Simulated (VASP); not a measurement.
A run of VASP 6.6.1 is set up as follows.

The input INCAR:

```
SYSTEM = Al3S4I
PREC = Accurate
ENCUT = 520
EDIFF = 1E-6
ISMEAR = 0
SIGMA = 0.1
LREAL = .FALSE.
LASPH = .TRUE.
NELM = 60
ALGO = Normal
ISIF = 2
LWAVE = .FALSE.
LCHARG = .FALSE.
GGA = PE
NBANDS = 30
```

The input KPOINTS:

```
regular mesh
0
G
  4 2 2
  0 0 0
```

The input POSCAR:

```
Al3S4I
1.0
   -3.7221736880     -0.0689391222      0.0046244565
    1.7066708026      7.6064228711     -0.0452100901
   -0.0039216349     -0.3687236961     -9.2045620439
Al S I
3 4 1
Direct
    0.0245140658      0.4227267977      0.8318101113
    0.6222006993      0.6211001615      0.5031366367
    0.0244050905      0.4226525270      0.1640754004
    0.9170317200      0.2155828681      0.9920131810
    0.5192859743      0.4122831486      0.6867147392
    0.2015007963      0.7809139405      0.5070948099
    0.5186797286      0.4111138374      0.3086499542
    0.1723819250      0.7136277493      0.0065051674
```

Potentials or basis: VASP PAW PBE potentials, release 64 (Al, S, I).

Command:

```console
$ cat potpaw_PBE.64/Al/POTCAR potpaw_PBE.64/S/POTCAR potpaw_PBE.64/I/POTCAR > POTCAR
$ mpirun -np 1 vasp_std > vasp.out
```

Question: What does it give for the band gap on the k mesh?

Answer: 2.36 eV (least direct gap 2.43 eV).

Question: Predict the pressure.

Answer: -0.1 GPa.

Question: Estimate the largest force.

Answer: 0.013 eV/Å.

Forces in eV/Å, atoms in the order of the input:
```
Al   0.002 -0.009 -0.005
Al  -0.001 -0.006 -0.002
Al   0.002 -0.010  0.006
S   -0.002  0.012 -0.002
S    0.001  0.007  0.002
S   -0.002 -0.012  0.001
S    0.001  0.007  0.000
I   -0.001  0.012  0.000
```

Caveat: the k points lie up to 0.43 Å⁻¹ apart; spin-orbit coupling is left out, which moves the levels of the heavy elements. A k mesh can miss the band edges.

The PBE single point behind this (8 atoms in its input) took 56 s (wall time) on one MPI rank of Intel Xeon 6975P-C (Granite Rapids). The host was shared with other jobs.
